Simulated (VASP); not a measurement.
# ReB3: single point with PBE

The system is ReB3.

```
Re B
1.0
     3.49449    0.00000    0.00000
     0.00000    3.49449    0.00000
     0.00000    0.00000    3.49449
Re B
1 3
Cartesian
  0.0000 0.0000 0.0000
  1.7472 0.0000 0.0000
  0.0000 1.7472 0.0000
  0.0000 0.0000 1.7472
```

```
Program                : VASP 6.6.1
Task                   : single point
Functional             : PBE
Potentials or basis    : VASP PAW PBE potentials, release 64 (Re, B)
Cutoff                 : 600 eV
k mesh                 : 6 × 6 × 6
Occupations            : gaussian, width 0.1 eV
Spin                   : no spin polarisation
Dipole correction      : no
Further INCAR settings : ALGO = Normal; EDIFF = 1e-06; NBANDS = 16
```

```yaml
Pressure: 139.4 GPa
Band_gap_on_the_k_mesh: zero (bands 8 and 9 overlap by 3.85 eV)
```

Levels at points of the mesh, in eV from the Fermi level:
```tsv
k point	band 6	band 7	band 8	band 9	band 10	band 11
(0.00, 0.00, 0.00)	-1.33	-1.09	-1.09	-1.09	3.24	3.24
(0.50, 0.00, 0.00)	-4.45	-1.20	0.53	0.53	1.19	3.64
(0.50, 0.50, 0.00)	-5.31	-4.25	-4.25	3.05	3.05	4.05
(0.50, 0.50, 0.50)	-5.15	-3.32	-3.32	-3.32	4.90	7.47
```

Wall time 14 s on 1 thread of Intel Xeon 8481C, on a shared host, peak memory 0.16 GiB.

Caveat: the cell stands under pressure; spin-orbit coupling is left out, which moves the levels of the heavy elements.
